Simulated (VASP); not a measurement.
Write the native input for VASP 6.6.1 that does the following.

```yaml
Task: single point
Functional: r2SCAN
Potentials_or_basis: VASP PAW PBE potentials, release 64 (La, S, Cl)
Cutoff: 440 eV
k_mesh: 6 × 6 × 1
Occupations: gaussian, width 0.02 eV
Spin: no spin polarisation
Dipole_correction: yes
Further_INCAR_settings: ALGO = Normal; EDIFF = 1e-06; NBANDS = 19
```

System: LaSCl, a slab with vacuum.

```
La S Cl
1.0
     4.32971    0.00000    0.00000
    -2.16486    3.74964    0.00000
     0.00000    0.00000   32.00000
La S Cl
1 1 1
Direct
  0.00000 0.00000 0.50471
  0.33333 0.66667 0.54158
  0.66667 0.33333 0.45371
```

These files were run (other wordings do the same):

POSCAR

```
LaSCl
1.0
    4.3297112017      0.0000000000      0.0000000000
   -2.1648556008      3.7496398917      0.0000000000
    0.0000000000      0.0000000000     32.0000000000
La S Cl
1 1 1
Direct
    0.0000000000      0.0000000000      0.5047081028
    0.3333333333      0.6666666667      0.5415792207
    0.6666666667      0.3333333333      0.4537126765
```

INCAR.step1

```
  ALGO = Normal
  DIPOL = 0.5 0.5 0.500
  EDIFF = 1E-5
  ENCUT = 440
  GGA = PE
  GGA_COMPAT = False
  IDIPOL = 3
  ISMEAR = 0
  LASPH = True
  LCHARG = False
  LDIPOL = True
  LMAXMIX = 6
  LREAL = False
  LWAVE = True
  NBANDS = 19
  NELM = 200
  NELMDL = -8
  PREC = Accurate
  SIGMA = 0.02
```

INCAR.step2

```
  ALGO = Normal
  DIPOL = 0.5 0.5 0.500
  EDIFF = 1E-6
  ENCUT = 440
  GGA_COMPAT = False
  IDIPOL = 3
  ISIF = 2
  ISMEAR = 0
  ISTART = 1
  LASPH = True
  LCHARG = False
  LDIPOL = True
  LMAXMIX = 6
  LMIXTAU = True
  LREAL = False
  LWAVE = False
  METAGGA = R2SCAN
  NBANDS = 19
  NELM = 200
  PREC = Accurate
  SIGMA = 0.02
```

KPOINTS

```
k-points
0
Gamma
  6 6 1
```

Potentials or basis: VASP PAW PBE potentials, release 64 (La, S, Cl).

Run with:

```bash
$ cat potpaw_PBE.64/La/POTCAR potpaw_PBE.64/S/POTCAR potpaw_PBE.64/Cl/POTCAR > POTCAR
$ cp INCAR.step1 INCAR
$ mpirun -np 1 vasp_std > vasp.out
$ cp INCAR.step2 INCAR
$ mpirun -np 1 vasp_std > vasp.out
```

It gave:

```json
{
  "Largest force": "0.036 eV/Å",
  "Band gap on the k mesh": "4.00 eV (least direct gap 4.08 eV)"
}
```

Caveat: the PAW data sets were made with another functional, which shifts forces and pressure a little; spin-orbit coupling is left out, which moves the levels of the heavy elements.

Wall time 5.8 min on 1 thread of Intel Xeon 8481C, with other jobs on the host, peak memory 0.57 GiB.
